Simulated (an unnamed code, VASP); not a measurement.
Two plane-wave programs on La3ScAs4

```
CELL_PARAMETERS angstrom
6.18044 0.00000 0.00000
0.00000 6.18044 0.00000
0.00000 0.00000 6.18044
ATOMIC_POSITIONS crystal
Sc 0.00000 0.00000 0.00000
As 0.50000 0.50000 0.50000
As 0.00000 0.00000 0.50000
As 0.00000 0.50000 0.00000
As 0.50000 0.00000 0.00000
La 0.50000 0.50000 0.00000
La 0.50000 0.00000 0.50000
La 0.00000 0.50000 0.50000
```

Alike in both runs: task single point; functional r2SCAN; k mesh 4 × 4 × 4; occupations fermi-dirac, width 0.02 eV; no spin polarisation.

|  | VASP | unnamed code |
| --- | --- | --- |
| version | VASP 6.6.1 | unnamed code |
| potentials or method | VASP PAW PBE potentials, release 64 (Sc_sv, As, La) | plane waves, PAW |
| plane-wave cutoff (eV) | 520 | 500 |
| valence electrons in the cell | 64 | 104 |

```csv
,VASP,unnamed code,unnamed code less VASP
pressure (GPa),-3.7,-3.7,+0.08
```

VASP's potentials were made for PBE, not for r2SCAN. VASP's potentials hold 64 valence electrons a cell and the unnamed code's 104, so a difference there can come from the potentials and not from the codes.

Spin-orbit coupling is off throughout.

How long it took:

- unnamed code: 15 s of wall time on 2 threads of an Arm Neoverse V1, started by `dft run input.yaml --threads 2 --pin off --max-ram 3686MiB --backend cpu --events-out ev --progress --plain --runs-dir out`.

Each run was timed once on a shared host, so it is rough. A time includes anything else that the run computed. The unnamed code was a development build.
